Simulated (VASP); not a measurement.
# TiSb (P6_3/mmc) in VASP: further runs, part 2 of 2

VASP 6.6.1. Earlier steps stand in the parts before.

## 4. Electric field gradients, LDA (23.36 Å³/atom)

This run uses another cell than the first one, of 23.36 Å³/atom.

File INCAR:

```
ALGO = Normal
EDIFF = 1E-8
ENCUT = 520
ISIF = 2
ISMEAR = -1
LASPH = True
LCHARG = False
LEFG = True
LREAL = False
LWAVE = False
NBANDS = 25
NELM = 60
PREC = Accurate
SIGMA = 0.03
```

File KPOINTS:

```
k-points
0
Gamma
  12 12 7
```

File POSCAR:

```
TiSb
1.0
    4.1304740752      0.0000000000      0.0000000000
   -2.0652370377      3.5770954788      0.0000000000
    0.0000000000      0.0000000000      6.3252144578
Ti Sb
2 2
Direct
    0.0000000000      0.0000000000      0.0000000000
    0.0000000000      0.0000000000      0.5000000000
    0.3333333333      0.6666666667      0.2500000000
    0.6666666667      0.3333333333      0.7500000000
```

Potentials or basis: VASP PAW LDA potentials, release 64 (Ti_sv, Sb).

Run with:

```
cat potpaw_LDA.64/Ti_sv/POTCAR potpaw_LDA.64/Sb/POTCAR > POTCAR
mpirun -np 1 vasp_std > vasp.out
```

OUTCAR:

```text
EDIFF = 1E-8
   ENCUT = 520
   ISIF = 2
   ISMEAR = -1
   LASPH = True
   LREAL = False
   NELM = 60
   PREC = Accurate

 ion  position               nearest neighbor table
   1  0.000  0.000  0.000-   3 2.86   4 2.86   4 2.86   3 2.86   4 2.86   3 2.86
   2  0.000  0.000  0.500-   3 2.86   4 2.86   4 2.86   3 2.86   4 2.86   3 2.86
   3  0.333  0.667  0.250-   1 2.86   2 2.86   1 2.86   2 2.86   1 2.86   2 2.86
   4  0.667  0.333  0.750-   1 2.86   2 2.86   1 2.86   2 2.86   1 2.86   2 2.86

  LATTYP: Found a hexagonal cell.
 ALAT       =     4.1304740752
 C/A-ratio  =     1.5313531432

  Lattice vectors:

 A1 = (   4.1304740752,   0.0000000000,   0.0000000000)
 A2 = (  -2.0652370377,   3.5770954788,   0.0000000000)
 A3 = (   0.0000000000,   0.0000000000,   6.3252144578)

Analysis of symmetry for initial positions (statically):
=====================================================================
 Subroutine PRICEL returns:
 Original cell was already a primitive cell.

 Routine SETGRP: Setting up the symmetry group for a
 hexagonal supercell.

 Subroutine GETGRP returns: Found 24 space group operations
 (whereof 12 operations were pure point group operations)
 out of a pool of 24 trial point group operations.

The static configuration has the point symmetry D_3d.
 The point group associated with its full space group is D_6h.

Analysis of symmetry for dynamics (positions and initial velocities):
=====================================================================
 Subroutine PRICEL returns:
 Original cell was already a primitive cell.

 Routine SETGRP: Setting up the symmetry group for a
 hexagonal supercell.

 Subroutine GETGRP returns: Found 24 space group operations
 (whereof 12 operations were pure point group operations)
 out of a pool of 24 trial point group operations.

The dynamic configuration has the point symmetry D_3d.
 The point group associated with its full space group is D_6h.

 Subroutine INISYM returns: Found 24 space group operations
 (whereof 12 operations are pure point group operations),
 and found     1 'primitive' translations

----------------------------------------------------------------------------------------

                                     Primitive cell

  volume of cell :      93.4557

  direct lattice vectors                    reciprocal lattice vectors
     4.130474075  0.000000000  0.000000000     0.242102960  0.139778209  0.000000000
    -2.065237038  3.577095479  0.000000000     0.000000000  0.279556418  0.000000000
     0.000000000  0.000000000  6.325214458     0.000000000  0.000000000  0.158097406

  length of vectors
     4.130474075  4.130474075  6.325214458     0.279556418  0.279556418  0.158097406

  position of ions in fractional coordinates (direct lattice)
     0.000000000  0.000000000  0.000000000
     0.000000000  0.000000000  0.500000000
     0.333333333  0.666666667  0.250000000
     0.666666667  0.333333333  0.750000000

  ion indices of the primitive-cell ions
[... 85 lines left out ...]
   POTIM  = 0.5000    time-step for ionic-motion
   TEBEG  =    0.0;   TEEND  =   0.0 temperature during run
   PSTRESS=    0.0 pullay stress
   NELECT =      34.0000    total number of electrons
   NUPDOWN=      -1.0000    fix difference up-down
   EMIN   =  10.00;   EMAX   =-10.00  energy-range for DOS
   EFERMI =   0.00;   METHOD = LEGACY
   ISMEAR =    -1;   SIGMA  =   0.03  broadening in eV -4-tet -1-fermi 0-gaus
   EFERMI_NEDOS =   21; number of points for ismear=-14 and -15
   IALGO  =     38    algorithm
   IMIX   =      4    mixing-type and parameters
     AMIX     =   0.40;   BMIX     =  1.00
     AMIX_MAG =   1.60;   BMIX_MAG =  1.00
  volume/ion in A,a.u.               =      23.36       157.67
  Fermi-wavevector in a.u.,A,eV,Ry     =   1.168690  2.208503 18.583324  1.365836
  Thomas-Fermi vector in A             =   2.305173
   LORBIT       =      0    0 simple, 1 ext, 2 COOP (PROOUT), +10 PAW based schemes
   GGA     = CA    functional components
   LHFCALC =     F    Hartree Fock is set to
   AEXX    =    0.0000 exact exchange contribution
   IVDW    =     0    specifies the selected vdW correction
   LEPSILON=     F    determine dielectric tensor
   LRPA    =     F    only Hartree local field effects (RPA)
 non-spin polarized calculation
  energy-cutoff  :      520.00
  volume of cell :       93.46
 maximum number of plane-waves:      2550
 NGX is ok and might be reduce to    32

 number of electron      33.9999992 magnetization

 Free energy of the ion-electron system (eV)
  ---------------------------------------------------
  ext. energy  EPLUGINS =         0.00000000
  ---------------------------------------------------
  free energy    TOTEN  =       -28.51826959 eV

  energy without entropy =      -28.50595520  energy(sigma->0) =      -28.51211240

 E-fermi :   7.6128     XC(G=0): -10.5763

 val. band max:        7.6011872522   @ k =   0.3333   0.3333   0.1429
 cond. band min:       7.6136973788   @ k =   0.3333  -0.0000   0.4286
 fundamental gap:      0.0125101266
 Fermi energy:         7.6127775443

 k-point     1 :       0.0000    0.0000    0.0000
  band No.  band energies     occupation
      1     -49.1729      2.00000
      2     -49.1575      2.00000
      3     -25.8912      2.00000
      4     -25.8912      2.00000
      5     -25.8735      2.00000
      6     -25.8735      2.00000
[... 661 lines left out ...]
     24       9.8502      0.00000
     25      10.9619      0.00000

 [... further k-points ...]
[... 5 lines left out ...]
  --------------------------------------------------------------------------------------
  -------------------------------------------------------------------------------------
  Total       -5.4382043     -5.4382043     -5.8499739      0.0000000      0.0000000      0.0000000
  in kB      -93.2310148    -93.2310148   -100.2902752      0.0000000      0.0000000      0.0000000
  external PRESSURE =     -95.5841016 kB  Pullay stress =       0.0000000 kB

 VOLUME and BASIS-vectors are now :
 -----------------------------------------------------------------------------
  energy-cutoff  :      520.00
  volume of cell :       93.46
      direct lattice vectors                 reciprocal lattice vectors
     4.130474075  0.000000000  0.000000000     0.242102960  0.139778209  0.000000000
    -2.065237038  3.577095479  0.000000000     0.000000000  0.279556418  0.000000000
     0.000000000  0.000000000  6.325214458     0.000000000  0.000000000  0.158097406

 POSITION                                       TOTAL-FORCE (eV/Angst)
 -----------------------------------------------------------------------------------
      0.00000      0.00000      0.00000        -0.000000      0.000000     -0.000000
      0.00000      0.00000      3.16261        -0.000000      0.000000     -0.000000
     -0.00000      2.38473      1.58130        -0.000000      0.000000      0.000000
      2.06524      1.19237      4.74391         0.000000     -0.000000      0.000000
 -----------------------------------------------------------------------------------
    total drift:                                0.000000     -0.000000      0.000000

  FREE ENERGIE OF THE ION-ELECTRON SYSTEM (eV)
  ---------------------------------------------------
  free  energy   TOTEN  =       -28.5182695931 eV

  energy  without entropy=      -28.5059552039  energy(sigma->0) =      -28.51211240

 Electric field gradients (V/A^2)
---------------------------------------------------------------------
 ion       V_xx      V_yy      V_zz      V_xy      V_xz      V_yz
---------------------------------------------------------------------
   1      25.182    25.182   -50.364    -0.000     0.000    -0.000
   2      25.182    25.182   -50.364    -0.000    -0.000     0.000
   3     -14.164   -14.164    28.328    -0.000     0.000    -0.000
   4     -14.164   -14.164    28.328    -0.000     0.000     0.000
---------------------------------------------------------------------

 Electric field gradients after diagonalization (V/A^2)
 (convention: |V_zz| > |V_xx| > |V_yy|)
----------------------------------------------------------------------
 ion       V_xx      V_yy      V_zz     asymmetry (V_yy - V_xx)/ V_zz
----------------------------------------------------------------------
   1      25.183    25.182   -50.364       0.000
   2      25.183    25.182   -50.364       0.000
   3     -14.164   -14.164    28.328       0.000
   4     -14.164   -14.164    28.328       0.000
----------------------------------------------------------------------

           NMR quadrupolar parameters

 Cq : quadrupolar parameter    Cq=e*Q*V_zz/h
 eta: asymmetry parameters     (V_yy - V_xx)/ V_zz
 Q  : nuclear electric quadrupole moment in mb (millibarn)
----------------------------------------------------------------------
 ion       Cq(MHz)       eta       Q (mb)
----------------------------------------------------------------------
   1      -0.122       0.000       1.000
   2      -0.122       0.000       1.000
   3       0.068       0.000       1.000
   4       0.068       0.000       1.000
----------------------------------------------------------------------
```

OSZICAR:

```text
N       E                     dE             d eps       ncg     rms          rms(c)
DAV:   1     0.336432469425E+03    0.33643E+03   -0.15524E+04  3800   0.135E+03
DAV:   2     0.198755375893E+01   -0.33444E+03   -0.32516E+03  4179   0.395E+02
DAV:   3    -0.295950006488E+02   -0.31583E+02   -0.31037E+02  6264   0.113E+02
DAV:   4    -0.322206759958E+02   -0.26257E+01   -0.26090E+01  5679   0.273E+01
DAV:   5    -0.323800125300E+02   -0.15934E+00   -0.15928E+00  5481   0.503E+00    0.132E+01
DAV:   6    -0.291583827623E+02    0.32216E+01   -0.28809E+01  5068   0.390E+01    0.638E+00
DAV:   7    -0.285912078744E+02    0.56717E+00   -0.57254E+00  5005   0.185E+01    0.362E+00
DAV:   8    -0.285480563591E+02    0.43152E-01   -0.73148E-01  5048   0.609E+00    0.154E+00
DAV:   9    -0.285177153425E+02    0.30341E-01   -0.13400E-01  5064   0.316E+00    0.465E-01
DAV:  10    -0.285182658255E+02   -0.55048E-03   -0.62119E-03  5597   0.589E-01    0.194E-01
DAV:  11    -0.285183579857E+02   -0.92160E-04   -0.31531E-04  5539   0.996E-02    0.116E-01
DAV:  12    -0.285182695286E+02    0.88457E-04   -0.43224E-04  5086   0.152E-01    0.862E-03
DAV:  13    -0.285182695721E+02   -0.43549E-07   -0.13606E-05  5015   0.298E-02    0.603E-03
DAV:  14    -0.285182695784E+02   -0.62619E-08   -0.51444E-07  5282   0.480E-03    0.271E-03
DAV:  15    -0.285182695910E+02   -0.12598E-07   -0.56277E-08  5010   0.201E-03    0.948E-04
DAV:  16    -0.285182695931E+02   -0.20736E-08   -0.13800E-08  3177   0.892E-04
   1 F= -.28518270E+02 E0= -.28512112E+02  d E =-.123144E-01
```

Run time: 1.8 min. Hardware: 1 thread of AMD EPYC 9R45 (Zen 5), shared host; peak memory 0.25 GiB.

What came out:

| Quantity | Value |
| --- | --- |
| Free energy | -28.5183 eV |
| Pressure | -9.6 GPa |
| Band gap on the k mesh | zero (bands 17 and 18 overlap by 0.46 eV) |
| Largest electric field gradient by atom | Ti -50.4; Sb +28.3 V/Å² |

Electric field gradients, principal values (V/Å²):
```tsv
atom	least	middle	greatest (by size)
1 Ti	25.182	25.183	-50.364
2 Ti	25.182	25.183	-50.364
3 Sb	-14.164	-14.164	28.328
4 Sb	-14.164	-14.164	28.328
```

Caveat: the cell stands under tension; without QUAD_EFG the Cq values of the log hold for a quadrupole moment of 1 mb, not for the nuclei; spin-orbit coupling is left out, which moves the levels of the heavy elements.

## 5. Electric field gradients, LDA (23.36 Å³/atom)

This run uses another cell than the first one, of 23.36 Å³/atom.

File INCAR:

```
SYSTEM = TiSb
PREC = Accurate
ENCUT = 520
EDIFF = 1E-8
ISMEAR = -1
SIGMA = 0.03
LREAL = .False.
LASPH = .True.
NELM = 100
ALGO = Normal
ISIF = 2
LWAVE = .False.
LCHARG = .False.
GGA = CA
LEFG = .True.
NBANDS = 25
```

File KPOINTS:

```
Automatic mesh
0
Gamma
  12 12 7
  0 0 0
```

POSCAR is that of step 4.

Potentials or basis: VASP PAW LDA potentials, release 64 (Ti_sv, Sb).

Run with:

```
cat potpaw_LDA.64/Ti_sv/POTCAR potpaw_LDA.64/Sb/POTCAR > POTCAR
mpirun -np 1 vasp_std > vasp.out
```

OUTCAR:

```text
SYSTEM = TiSb
   PREC = Accurate
   ENCUT = 520
   EDIFF = 1E-8
   ISMEAR = -1
   LREAL = .False.
   LASPH = .True.
   NELM = 100
   ISIF = 2
   GGA = CA

 ion  position               nearest neighbor table
   1  0.000  0.000  0.000-   3 2.86   4 2.86   4 2.86   3 2.86   4 2.86   3 2.86
   2  0.000  0.000  0.500-   3 2.86   4 2.86   4 2.86   3 2.86   4 2.86   3 2.86
   3  0.333  0.667  0.250-   1 2.86   2 2.86   1 2.86   2 2.86   1 2.86   2 2.86
   4  0.667  0.333  0.750-   1 2.86   2 2.86   1 2.86   2 2.86   1 2.86   2 2.86

  LATTYP: Found a hexagonal cell.
 ALAT       =     4.1304740752
 C/A-ratio  =     1.5313531432

  Lattice vectors:
[... 902 lines left out ...]
 ion       V_xx      V_yy      V_zz      V_xy      V_xz      V_yz
---------------------------------------------------------------------
   1      25.182    25.182   -50.364    -0.000     0.000    -0.000
   2      25.182    25.182   -50.364    -0.000    -0.000     0.000
   3     -14.164   -14.164    28.328    -0.000     0.000    -0.000
   4     -14.164   -14.164    28.328    -0.000     0.000     0.000
---------------------------------------------------------------------

 Electric field gradients after diagonalization (V/A^2)
 (convention: |V_zz| > |V_xx| > |V_yy|)
----------------------------------------------------------------------
 ion       V_xx      V_yy      V_zz     asymmetry (V_yy - V_xx)/ V_zz
----------------------------------------------------------------------
   1      25.183    25.182   -50.364       0.000
   2      25.183    25.182   -50.364       0.000
   3     -14.164   -14.164    28.328       0.000
   4     -14.164   -14.164    28.328       0.000
----------------------------------------------------------------------

           NMR quadrupolar parameters

 Cq : quadrupolar parameter    Cq=e*Q*V_zz/h
 eta: asymmetry parameters     (V_yy - V_xx)/ V_zz
 Q  : nuclear electric quadrupole moment in mb (millibarn)
----------------------------------------------------------------------
 ion       Cq(MHz)       eta       Q (mb)
----------------------------------------------------------------------
   1      -0.122       0.000       1.000
   2      -0.122       0.000       1.000
   3       0.068       0.000       1.000
   4       0.068       0.000       1.000
----------------------------------------------------------------------
```

stdout:

```text
POSCAR found type information on POSCAR TiSb
 POSCAR found :  2 types and       4 ions
 scaLAPACK will be used
 LDA part: xc-table for (Slater(with rela. corr.)+CA(PZ))
 , standard interpolation
 POSCAR, INCAR and KPOINTS ok, starting setup
 FFT: planning ... GRIDC
 FFT: planning ... GRID_SOFT
 FFT: planning ... GRID
 WAVECAR not read
 entering main loop
ion   1

ion   2

ion   3

ion   4
```

It took 1.8 min on 1 thread of AMD EPYC 9R45 (Zen 5), shared host; peak memory 0.26 GiB.

Results:

- Free energy: -28.5183 eV
- Pressure: -9.6 GPa
- Band gap on the k mesh: zero (bands 17 and 18 overlap by 0.46 eV)
- Largest electric field gradient by atom: Ti -50.4; Sb +28.3 V/Å²

Stress tensor (GPa, compression positive):
```
 -9.32   0.00   0.00
  0.00  -9.32   0.00
  0.00   0.00 -10.03
```

Electric field gradients, principal values (V/Å²):
| atom | least | middle | greatest (by size) |
| --- | --- | --- | --- |
| 1 Ti | 25.182 | 25.183 | -50.364 |
| 2 Ti | 25.182 | 25.183 | -50.364 |
| 3 Sb | -14.164 | -14.164 | 28.328 |
| 4 Sb | -14.164 | -14.164 | 28.328 |

Caveat: the cell stands under tension; without QUAD_EFG the Cq values of the log hold for a quadrupole moment of 1 mb, not for the nuclei; spin-orbit coupling is left out, which moves the levels of the heavy elements.
